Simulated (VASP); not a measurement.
## Hf8HO16 (a cell with a defect): single point with PBE

Hf8HO16 (a cell with a defect):

```
Hf O H
1.0
    -3.60477    3.60477    5.26471
     3.60477   -3.60477    5.26471
     3.60477    3.60477   -5.26471
Hf O H
8 16 1
Direct
  0.95786 0.98593 0.47719
  0.00510 0.53560 0.00822
  0.50885 0.04027 0.00983
  0.45490 0.48569 0.47697
  0.99163 0.01950 0.04560
  0.99342 0.52773 0.48748
  0.47848 0.02756 0.47170
  0.47328 0.50477 0.01220
  0.13040 0.30695 0.81053
  0.11671 0.90404 0.28891
  0.61459 0.39929 0.28353
  0.63931 0.81417 0.80210
  0.49612 0.17533 0.80856
  0.38377 0.67132 0.28411
  0.88553 0.16944 0.28795
  0.00239 0.67960 0.81923
  0.09472 0.37631 0.20524
  0.18212 0.86242 0.68359
  0.68328 0.35538 0.67861
  0.60007 0.88550 0.21367
  0.32969 0.11430 0.20852
  0.32268 0.49863 0.68143
  0.80583 0.97529 0.67564
  0.82808 0.61239 0.21027
  0.70326 0.85276 0.64236
```

```yaml
Program: VASP 6.6.1
Task: single point
Functional: PBE
Potentials_or_basis: VASP PAW PBE potentials, release 64 (Hf_pv, O, H)
Cutoff: 520 eV
k_mesh: 1 × 1 × 1, shifted
Occupations: fermi-dirac, width 0.01 eV
Spin: no spin polarisation
Dipole_correction: no
Charge: 1
Further_INCAR_settings: ALGO = Normal; EDIFF = 1e-06; NBANDS = 106; NELECT = 176.0
```

* Largest force: 0.485 eV/Å

Forces in eV/Å, atoms in the order of the input:
```
Hf  -0.059  0.017  0.014
Hf  -0.039  0.017  0.024
Hf  -0.038  0.013  0.030
Hf   0.019  0.037 -0.036
Hf   0.018  0.018 -0.120
Hf  -0.023  0.030  0.038
Hf   0.024 -0.068  0.037
Hf  -0.042  0.031 -0.065
O    0.024 -0.007 -0.017
O    0.011 -0.048  0.012
O    0.002 -0.045 -0.022
O    0.079  0.094 -0.118
O    0.012 -0.007 -0.029
O    0.018 -0.009  0.019
O    0.017 -0.006  0.006
O    0.007 -0.010 -0.031
O    0.047  0.011  0.000
O    0.009 -0.020 -0.024
O   -0.001  0.014 -0.037
O    0.079  0.025 -0.003
O    0.094 -0.005 -0.066
O    0.009 -0.004 -0.023
O    0.040  0.016  0.128
O    0.064 -0.008 -0.015
H   -0.372 -0.087  0.299
```

Levels at points of the mesh, in eV from the Fermi level:
| k point | band 86 | band 87 | band 88 | band 89 | band 90 | band 91 |
| --- | --- | --- | --- | --- | --- | --- |
| (0.25, 0.25, 0.25) | -0.50 | -0.43 | -0.26 | 4.38 | 4.51 | 4.64 |

Run time: 84 s on 1 thread of Intel Xeon 8481C (shared host), peak memory 0.42 GiB.

Caveat: the k points lie up to 1.06 Å⁻¹ apart, too coarse for converged energies, forces and pressures; the cell carries a net charge on a neutralising background, which shifts energy and pressure; the cell is charged against a uniform background, so pressure and absolute levels hang on convention; spin-orbit coupling is left out, which moves the levels of the heavy elements.
